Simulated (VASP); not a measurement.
## LuO6N3: single point with PBE

The system is LuO6N3, in a box.

```
Lu O N
1.0
    13.12000    0.00000    0.00000
     0.00000   13.76000    0.00000
     0.00000    0.00000   11.07000
Lu O N
1 6 3
Direct
  0.44768 0.49993 0.50002
  0.60321 0.51210 0.59354
  0.60321 0.48776 0.40650
  0.35886 0.62227 0.59354
  0.38097 0.63444 0.40650
  0.38097 0.36542 0.59354
  0.35886 0.37759 0.40650
  0.65706 0.49993 0.50002
  0.34299 0.67283 0.50002
  0.34299 0.32703 0.50002
```

| Quantity | Value |
| --- | --- |
| Program | VASP 6.6.1 |
| Task | single point |
| Functional | PBE |
| Potentials or basis | VASP PAW PBE potentials, release 64 (Lu, O_h, N_h) |
| Cutoff | 1000 eV |
| k mesh | 1 × 1 × 1 |
| Occupations | gaussian, width 0.01 eV |
| Spin | no spin polarisation |

The largest force is 1.024 eV/Å and the gap between the frontier levels is 2.81 eV.

Forces on the atoms (eV/Å):
```
Lu  -0.012  0.000  0.000
O   -0.424  0.130  0.919
O   -0.424 -0.130 -0.919
O    0.103 -0.436  0.918
O    0.327 -0.307 -0.920
O    0.327  0.307  0.920
O    0.103  0.436 -0.918
N    0.672  0.000  0.000
N   -0.337  0.584  0.001
N   -0.337 -0.584 -0.001
```

Levels at points of the mesh, in eV from the valence-band top:
```tsv
k point	band 34	band 35	band 36	band 37	band 38	band 39	band 40	band 41	band 42	band 43
(0.00, 0.00, 0.00)	-1.17	-0.87	-0.64	-0.01	0.00	2.81	2.82	3.34	4.70	6.19
```

It took 22 min on 1 thread of Intel(R) Xeon(R) Platinum 8259CL CPU @ 2.50GHz (Skylake/Cascade Lake), with other jobs on the host, peak memory 3.4 GiB.

Caveat: spin-orbit coupling is left out, which moves the levels of the heavy elements.
